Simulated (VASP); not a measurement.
A run of VASP 6.6.1 is set up as follows.

The input INCAR:

```
SYSTEM = Te2Mo
  PREC = Accurate
  ENCUT = 400
  EDIFF = 1E-6
  ISMEAR = 0
  SIGMA = 0.04
  LREAL = .FALSE.
  LASPH = .TRUE.
  NELM = 120
  ALGO = Normal
  ISIF = 2
  LWAVE = .FALSE.
  LCHARG = .FALSE.
  LDIPOL = .TRUE.
  IDIPOL = 3
  DIPOL = 0.5 0.5 0.381
  GGA = PS
  IVDW = 12
  NBANDS = 20
  GGA_COMPAT = .FALSE.
  NELMDL = -8
```

Contents of KPOINTS:

```
regular mesh
0
G
  12 12 1
  0 0 0
```

Contents of POSCAR:

```
Te2Mo
1.0
    3.4439768470      0.0000000000      0.0000000000
   -1.7219884235      2.9825714395      0.0000000000
    0.0000000000      0.0000000000     24.7000000000
Te Mo
2 1
Direct
    0.6666666667      0.3333333333      0.3073377022
    0.6666666667      0.3333333333      0.4543592669
    0.3333333333      0.6666666667      0.3807981822
```

Potentials or basis: VASP PAW PBE potentials, release 64 (Te, Mo_sv).

The run is started by

```sh
$ cat potpaw_PBE.64/Te/POTCAR potpaw_PBE.64/Mo_sv/POTCAR > POTCAR
$ mpirun -np 1 vasp_std > vasp.out
```

Q: Predict the largest force.

A: 0.048 eV/Å.

Q: Estimate the dispersion energy per atom.

A: -0.360 eV.

Q: What does it give for the band gap on the k mesh?

A: 1.27 eV (least direct gap 1.32 eV).

Forces on the atoms (eV/Å):
```
Te   0.000  0.000 -0.048
Te   0.000  0.000  0.020
Mo   0.000  0.000  0.029
```

Caveat: the PAW data sets were made with another functional, which shifts forces and pressure a little; spin-orbit coupling is left out, which moves the levels of the heavy elements.

The PBEsol+D3(BJ) single point behind this (3 atoms in its input) took 2 min of wall time on one MPI rank of Intel Xeon (Emerald Rapids). The host was shared with other jobs.
